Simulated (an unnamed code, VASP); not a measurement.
# Ge in VASP and in the unnamed code

INCAR

```
SYSTEM = Ge
PREC = Accurate
ENCUT = 600
EDIFF = 1E-6
ISMEAR = 0
SIGMA = 0.1
LREAL = .FALSE.
LASPH = .TRUE.
NELM = 80
ALGO = Normal
ISIF = 3
LWAVE = .FALSE.
LCHARG = .FALSE.
GGA = PE
IBRION = 2
NSW = 90
EDIFFG = -0.04
```

File KPOINTS:

```
regular mesh
0
G
  6 6 6
  0 0 0
```

Contents of POSCAR:

```
Ge
1.0
   -3.6029806600      3.6029806600      2.1545889800
    3.6029806600     -3.6029806600      2.1545889800
    3.6029806600      3.6029806600     -2.1545889800
Ge
6
Direct
    0.5000000000      0.5000000000      0.0000000000
    0.2500000000      0.7500000000      0.5000000000
    0.8251750700      0.6250000000      0.7001750700
    0.9248249300      0.1250000000      0.2998249300
    0.3750000000      0.1748249300      0.2998249300
    0.8750000000      0.0751750700      0.7001750700
```

Input for the unnamed code:

```yaml
crystal:
  lattice:
    - [-3.60298066, 3.60298066, 2.15458898]
    - [3.60298066, -3.60298066, 2.15458898]
    - [3.60298066, 3.60298066, -2.15458898]
  atoms:
    - { symbol: Ge, position: [0.5, 0.5, 0.0] }
    - { symbol: Ge, position: [0.25, 0.75, 0.5] }
    - { symbol: Ge, position: [0.82517507, 0.625, 0.70017507] }
    - { symbol: Ge, position: [0.92482493, 0.125, 0.29982493] }
    - { symbol: Ge, position: [0.375, 0.17482493, 0.29982493] }
    - { symbol: Ge, position: [0.875, 0.07517507, 0.70017507] }
basis:
  ecutwfc: 420
kpoints:
  mp_grid: { grid: [6, 6, 6] }
hamiltonian:
  xc: pbe
scf:
  occupations: { method: gaussian, width: 0.1 }
  lower_state_search: "off"
output:
  forces: true
  stress: true
  eigenvalues: true
relax:
  adjacent_minimum: "off"
  f_tol: 0.04
  max_steps: 70
  cell: { stress_tol: 0.4 }
```

Alike in both runs: task relaxation of cell and atoms; functional PBE; k mesh 6 × 6 × 6; occupations gaussian, width 0.1 eV; no spin polarisation.

|  | VASP | unnamed code |
| --- | --- | --- |
| version | VASP 6.6.1 | unnamed code |
| potentials or method | VASP PAW PBE potentials, release 64 (Ge_d), cutoff 600 eV | scalar-relativistic, plane waves, PAW |
| valence electrons in the cell | 84 | 84 |

```csv
,VASP,unnamed code,unnamed code less VASP
"gap on the k mesh at the Fermi level, each at its own relaxed structure (eV)",none,none,-
relaxed volume (Å³/atom),21.83,21.67,-0.164
relaxed length of the cell vector where the two differ most in proportion (Å),5.812,5.796,-0.0167
```

A gap of «none» marks a metal or a gap that the smearing closes.

Noted on VASP's run: the volume moved by over 15 %.

How long it took:

|  | VASP | unnamed code |
| --- | --- | --- |
| wall time | not given | 118 s |
| run on | 1 core | 1 thread |
| processor | Intel Xeon 8259CL | Arm Neoverse V1 |
| launch command | `mpirun -np 1 vasp_std > vasp.out` | `dft run input.yaml --threads 1 --pin off --max-ram 2560MiB --backend cpu --events-out ev --progress --plain --runs-dir out` |

Each run was timed once on a host shared with other jobs, which can slow it. The unnamed code's time covers its whole relaxation, of 6 steps. The unnamed code was a development build.
